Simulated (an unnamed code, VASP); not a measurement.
One calculation of SiO2, two programs

```
CELL_PARAMETERS angstrom
4.97559 0.00000 0.00000
0.00000 4.97559 0.00000
0.00000 0.00000 6.90089
ATOMIC_POSITIONS crystal
Si 0.80325 0.80325 0.50000
Si 0.69675 0.30325 0.25000
Si 0.30325 0.69675 0.75000
Si 0.19675 0.19675 0.00000
O 0.76176 0.11039 0.43204
O 0.88961 0.23824 0.06796
O 0.11039 0.76176 0.56796
O 0.26176 0.38961 0.81796
O 0.23824 0.88961 0.93204
O 0.73824 0.61039 0.31796
O 0.38961 0.26176 0.18204
O 0.61039 0.73824 0.68204
```

Alike in both runs: functional PBEsol; k mesh 6 × 6 × 4; occupations fermi-dirac, width 0.05 eV; no spin polarisation.

```csv
,VASP,unnamed code
version,VASP 6.6.1,unnamed code
potentials or method,"VASP PAW PBE potentials, release 64 (Si, O)",unnamed-code PAW
plane-wave cutoff (eV),520,420
valence electrons in the cell,64,64
task,single point,band structure
```

The unnamed code gave:

| Property | Result |
| --- | --- |
| gap on the k mesh at the Fermi level (eV) | 5.67 |
| least direct gap on the mesh (eV) | 5.67 |
| pressure (GPa) | 2.4 |
| traceless stress, the component that is largest in VASP (GPa) | 0.16 |
| rms of the force components (eV/Å) | 0.078 |

Question: Estimate VASP's values.

Answer: gap on the k mesh at the Fermi level (eV): 5.67; least direct gap on the mesh (eV): 5.67; pressure (GPa): 2.9; traceless stress, the component that is largest in VASP (GPa): 0.12; rms of the force components (eV/Å): 0.086.

VASP's potentials were made for PBE, not for PBEsol. Atom by atom the forces differ by 0.014 eV/Å (rms over components).

How long it took:

|  | VASP | unnamed code |
| --- | --- | --- |
| wall time | not given | 49 s |
| run on | 1 core | 4 threads |
| processor | Intel Xeon Platinum 8488C (Sapphire Rapids) | Arm Neoverse V1 |
| launch command | `mpirun -np 1 vasp_std > vasp.out` | `dft run input.yaml --threads 4 --pin off --max-ram 11264MiB --backend cpu --events-out ev --progress --plain --runs-dir out` |

Each run was timed once on a shared host, so it is rough. A run may also have computed things that aren't shown. The unnamed code was a development build.
